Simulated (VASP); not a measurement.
# NbAs (I4_1md) in VASP: further runs

Aim: see how the results for NbAs move with the level of theory and the settings. Levels: PBE, LDA, r2SCAN. Tasks: optical spectrum, band structure.

All numbers are computed with VASP 6.6.1; they aren't measurements. Logs are shortened: lines on timing, memory, paths and dates and some standing lists are left out, and cuts for length are marked.

### Step 1. The cell of the first run

It takes space group I4_1md (No. 109, tetragonal). The conventional cell has a = 3.441 Å, b = 3.441 Å, c = 11.591 Å, α = 90.00°, β = 90.00°, γ = 90.00°. Within 3.5 Å of Nb (site symmetry 2mm) lie 6 As at 2.60 to 2.61 Å and 8 Nb at 3.37 to 3.44 Å. Within 3.5 Å of As (site symmetry 2mm) lie 6 Nb at 2.60 to 2.61 Å and 8 As at 3.37 to 3.44 Å.

### Step 2. Optical spectrum, PBE

INCAR reads:

```
PREC = Accurate
ENCUT = 520
EDIFF = 1E-6
ISMEAR = 0
SIGMA = 0.05
LREAL = F
LASPH = T
NELM = 80
ALGO = Fast
ISIF = 2
LWAVE = F
LCHARG = F
GGA = PE
LOPTICS = T
NBANDS = 42
NEDOS = 3000
CSHIFT = 0.05
WPLASMAI = 0
KPAR = 4
```

KPOINTS reads:

```
Automatic mesh
0
Gamma
  22 22 22
```

POSCAR reads:

```
NbAs                                    
1.0
   -1.7205982946      1.7205982946      5.7956158841
    1.7205982946     -1.7205982946      5.7956158841
    1.7205982946      1.7205982946     -5.7956158841
  Nb              As            
     2     2
Direct
     0.9987059070961735    0.9987059070961735    0.0000000000000000
     0.7487059070961735    0.2487059070961735    0.5000000000000000
     0.4172940929038234    0.4172940929038234    0.0000000000000000
     0.1672940929038234    0.6672940929038234    0.5000000000000000
```

Potentials or basis: VASP PAW PBE potentials, release 64 (Nb_sv, As).

Started as:

```
> cat potpaw_PBE.64/Nb_sv/POTCAR potpaw_PBE.64/As/POTCAR > POTCAR
> mpirun -np 4 vasp_std > vasp.out
```

OUTCAR:

```text
PREC = Accurate
   ENCUT = 520
   EDIFF = 1E-6
   ISMEAR = 0
   LREAL = F
   LASPH = T
   NELM = 80
   ISIF = 2
   GGA = PE

 ion  position               nearest neighbor table
   1  0.999  0.999  0.000-   4 2.60   4 2.60   3 2.61   3 2.61   3 2.61   3 2.61
   2  0.749  0.249  0.500-   3 2.60   3 2.60   4 2.61   4 2.61   4 2.61   4 2.61
   3  0.417  0.417  0.000-   2 2.60   2 2.60   1 2.61   1 2.61   1 2.61   1 2.61
   4  0.167  0.667  0.500-   1 2.60   1 2.60   2 2.61   2 2.61   2 2.61   2 2.61

  LATTYP: Found a body centered tetragonal cell.
 ALAT       =     3.4411965892
 C/A-ratio  =     3.3683724448

  Lattice vectors:

 A1 = (  -1.7205982946,   1.7205982946,   5.7956158841)
 A2 = (   1.7205982946,  -1.7205982946,   5.7956158841)
 A3 = (   1.7205982946,   1.7205982946,  -5.7956158841)

Analysis of symmetry for initial positions (statically):
=====================================================================
 Subroutine PRICEL returns:
 Original cell was already a primitive cell.

 Routine SETGRP: Setting up the symmetry group for a
 body centered tetragonal supercell.

 Subroutine GETGRP returns: Found  8 space group operations
 (whereof  4 operations were pure point group operations)
 out of a pool of 16 trial point group operations.

The static configuration has the point symmetry C_2v.
 The point group associated with its full space group is C_4v.

Analysis of symmetry for dynamics (positions and initial velocities):
=====================================================================
 Subroutine PRICEL returns:
 Original cell was already a primitive cell.

 Routine SETGRP: Setting up the symmetry group for a
 body centered tetragonal supercell.

 Subroutine GETGRP returns: Found  8 space group operations
 (whereof  4 operations were pure point group operations)
 out of a pool of 16 trial point group operations.

The dynamic configuration has the point symmetry C_2v.
 The point group associated with its full space group is C_4v.

 Subroutine INISYM returns: Found  8 space group operations
 (whereof  4 operations are pure point group operations),
 and found     1 'primitive' translations

----------------------------------------------------------------------------------------

                                     Primitive cell

  volume of cell :      68.6307

  direct lattice vectors                    reciprocal lattice vectors
    -1.720598295  1.720598295  5.795615884     0.000000000  0.290596592  0.086272108
     1.720598295 -1.720598295  5.795615884     0.290596592  0.000000000  0.086272108
     1.720598295  1.720598295 -5.795615884     0.290596592  0.290596592  0.000000000

  length of vectors
     6.285704452  6.285704452  6.285704452     0.303132406  0.303132406  0.410965641

  position of ions in fractional coordinates (direct lattice)
     0.998705907  0.998705907  0.000000000
     0.748705907  0.248705907  0.500000000
     0.417294093  0.417294093  0.000000000
     0.167294093  0.667294093  0.500000000

  ion indices of the primitive-cell ions
   primitive index   ion index
                 1           1
                 2           2
                 3           3
                 4           4

----------------------------------------------------------------------------------------
[... 91 lines left out ...]
  volume/ion in A,a.u.               =      17.16       115.79
  Fermi-wavevector in a.u.,A,eV,Ry     =   1.320290  2.494987 23.717225  1.743167
  Thomas-Fermi vector in A             =   2.450127
   LORBIT       =      0    0 simple, 1 ext, 2 COOP (PROOUT), +10 PAW based schemes
   GGA     = PE    functional components
   LHFCALC =     F    Hartree Fock is set to
   AEXX    =    0.0000 exact exchange contribution
   IVDW    =     0    specifies the selected vdW correction
   LEPSILON=     F    determine dielectric tensor
   LRPA    =     F    only Hartree local field effects (RPA)
 non-spin polarized calculation
 RMM-DIIS sequential band-by-band and
 Gauss-broadening in eV      SIGMA  =   0.05
  energy-cutoff  :      520.00
  volume of cell :       68.63
 maximum number of plane-waves:      1868
   NGX = 23   NGY = 23   NGZ = 23

 number of electron      36.0000001 magnetization

 Free energy of the ion-electron system (eV)
  ---------------------------------------------------
  ext. energy  EPLUGINS =         0.00000000
  ---------------------------------------------------
  free energy    TOTEN  =       -32.49535014 eV

  energy without entropy =      -32.49485000  energy(sigma->0) =      -32.49510007

 E-fermi :   9.8259     XC(G=0): -11.9179

 val. band max:        9.8195167882   @ k =  -0.0909  -0.4091   0.0909
 cond. band min:       9.8284705679   @ k =  -0.3636   0.4091   0.3636
 fundamental gap:      0.0089537797
 Fermi energy:         9.8258884369

 k-point     1 :       0.0000    0.0000    0.0000
  band No.  band energies     occupation
      1     -45.2740      2.00000
      2     -45.2429      2.00000
      3     -21.5041      2.00000
      4     -21.3896      2.00000
      5     -21.3896      2.00000
      6     -21.2350      2.00000
[... 781 lines left out ...]
     29      18.2403      0.00000
     30      19.9315      0.00000

 [... further k-points ...]

 [bands above 30 left out]

------------------------ aborting loop because EDIFF is reached ----------------------------------------

  FORCE on cell =-STRESS in cart. coord.  units (eV):
  Direction    XX          YY          ZZ          XY          YZ          ZX
  --------------------------------------------------------------------------------------
  -------------------------------------------------------------------------------------
  Total        2.4516778      2.4516778      2.2907611      0.0000000      0.0000000      0.0000000
  in kB       57.2341725     57.2341725     53.4775890      0.0000000      0.0000000      0.0000000
  external PRESSURE =      55.9819780 kB  Pullay stress =       0.0000000 kB

 VOLUME and BASIS-vectors are now :
 -----------------------------------------------------------------------------
  energy-cutoff  :      520.00
  volume of cell :       68.63
      direct lattice vectors                 reciprocal lattice vectors
    -1.720598295  1.720598295  5.795615884     0.000000000  0.290596592  0.086272108
     1.720598295 -1.720598295  5.795615884     0.290596592  0.000000000  0.086272108
     1.720598295  1.720598295 -5.795615884     0.290596592  0.290596592  0.000000000

 POSITION                                       TOTAL-FORCE (eV/Angst)
 -----------------------------------------------------------------------------------
      0.00000      0.00000     11.57623         0.000000     -0.000000     -0.000516
     -0.00000      1.72060      2.88281        -0.000000      0.000000     -0.000516
      0.00000      0.00000      4.83695        -0.000000      0.000000      0.000516
      1.72060      0.00000      1.93914         0.000000     -0.000000      0.000516
 -----------------------------------------------------------------------------------
    total drift:                                0.000000      0.000000     -0.000446

  FREE ENERGIE OF THE ION-ELECTRON SYSTEM (eV)
  ---------------------------------------------------
  free  energy   TOTEN  =       -32.4953501409 eV

  energy  without entropy=      -32.4948499990  energy(sigma->0) =      -32.49510007

 electrical conductivity sigma (Mega S m-1) (frequency dependency in vasprun.xml)
  --------------------------------------------------------------------------------------
       0.002       0.000       0.000
       0.000       0.002       0.000
       0.000       0.000       0.003

  frequency dependent IMAGINARY DIELECTRIC FUNCTION (independent particle, no local field effects) density-density
     E(ev)      X         Y         Z        XY        YZ        ZX
  --------------------------------------------------------------------------------------------------------------
     0.00000     0.00000     0.00000     0.00000     0.00000     0.00000     0.00000
     0.91399    39.34844    39.34844    21.16815     0.00000     0.00000     0.00000
     1.82799    23.58914    23.58914    27.53135     0.00000     0.00000     0.00000
     2.74198    16.77935    16.77935    19.22366     0.00000     0.00000     0.00000
     3.65598    12.74097    12.74097    14.49490     0.00000     0.00000     0.00000
     4.56997    16.03072    16.03072    12.83753     0.00000     0.00000     0.00000
[... 92 lines left out ...]
    89.57140     0.00009     0.00009     0.00009     0.00000     0.00000     0.00000
    90.48540     0.00009     0.00009     0.00009     0.00000     0.00000     0.00000

  frequency dependent      REAL DIELECTRIC FUNCTION (independent particle, no local field effects) density-density
     E(ev)        X           Y           Z          XY          YZ          ZX
  --------------------------------------------------------------------------------------------------------------
     0.00000  1126.31772  1126.31772    39.48470     0.00000     0.00000     0.00000
     0.91399     2.86951     2.86951    29.24515     0.00000     0.00000     0.00000
     1.82799     5.53728     5.53728    13.25349     0.00000     0.00000     0.00000
     2.74198     7.30700     7.30700     4.19050     0.00000     0.00000     0.00000
     3.65598     4.43263     4.43263     4.08432     0.00000     0.00000     0.00000
     4.56997     2.50746     2.50746     2.95484     0.00000     0.00000     0.00000
[... 92 lines left out ...]
    89.57140     0.92051     0.92051     0.92203     0.00000     0.00000     0.00000
    90.48540     0.92221     0.92221     0.92370     0.00000     0.00000     0.00000

  frequency dependent IMAGINARY DIELECTRIC FUNCTION (independent particle, no local field effects) current-current
     E(ev)      X         Y         Z        XY        YZ        ZX
  --------------------------------------------------------------------------------------------------------------
     0.00000  2023.19967  2023.19967   127.22785     0.00000     0.00000     0.00000
     0.91399    39.26374    39.26374    24.24539     0.00000     0.00000     0.00000
     1.82799    23.79436    23.79436    28.15681     0.00000     0.00000     0.00000
     2.74198    17.01403    17.01403    19.30717     0.00000     0.00000     0.00000
     3.65598    12.83087    12.83087    14.57626     0.00000     0.00000     0.00000
     4.56997    16.06019    16.06019    12.88039     0.00000     0.00000     0.00000
[... 92 lines left out ...]
    89.57140     0.00001     0.00001     0.00001     0.00000     0.00000     0.00000
    90.48540     0.00001     0.00001     0.00001     0.00000     0.00000     0.00000

  frequency dependent      REAL DIELECTRIC FUNCTION (independent particle, no local field effects) current-current
     E(ev)        X           Y           Z          XY          YZ          ZX
  --------------------------------------------------------------------------------------------------------------
     0.00000  -173.02201  -173.02201    39.23749     0.00000     0.00000     0.00000
     0.91399     3.60409     3.60409    26.84801     0.00000     0.00000     0.00000
     1.82799     5.51787     5.51787    11.71004     0.00000     0.00000     0.00000
     2.74198     7.26811     7.26811     3.48845     0.00000     0.00000     0.00000
     3.65598     4.41610     4.41610     3.69908     0.00000     0.00000     0.00000
     4.56997     2.36337     2.36337     2.67765     0.00000     0.00000     0.00000
[... 92 lines left out ...]
    89.57140     0.92104     0.92104     0.92203     0.00000     0.00000     0.00000
    90.48540     0.92274     0.92274     0.92371     0.00000     0.00000     0.00000
```

It took 60 min on 4 MPI ranks of AMD EPYC 7R43 (Zen 3), shared host; peak memory 4 GiB.

Results:

| Item | Value |
| --- | --- |
| Free energy | -32.4954 eV |
| Pressure | 5.6 GPa |
| Band gap on the k mesh | zero (bands 18 and 19 overlap by 0.05 eV) |

Stress tensor (GPa, compression positive):
```
5.72 0.00 0.00
0.00 5.72 0.00
0.00 0.00 5.35
```

Dielectric function (mean over the directions given):
```csv
energy (eV),real part,imaginary part
0.27,-30.66,91.57
1.28,14.69,22.94
2.29,6.62,18.84
3.29,4.07,14.83
4.39,3.46,16.16
5.39,0.37,14.65
6.40,-3.40,12.71
7.49,-4.74,6.22
8.50,-3.84,4.91
9.51,-3.04,3.91
10.60,-2.68,3.17
11.61,-2.39,2.26
12.61,-2.18,1.92
13.71,-1.90,1.61
14.72,-1.57,0.94
15.72,-1.21,0.64
16.82,-0.84,0.46
17.82,-0.58,0.42
18.83,-0.42,0.32
19.93,-0.24,0.23
```

Caveat: independent-particle spectra lack excitons; the cell stands under pressure; the intraband (Drude) part of a metal's response may be missing.

(Continued in part 2 of 2.)
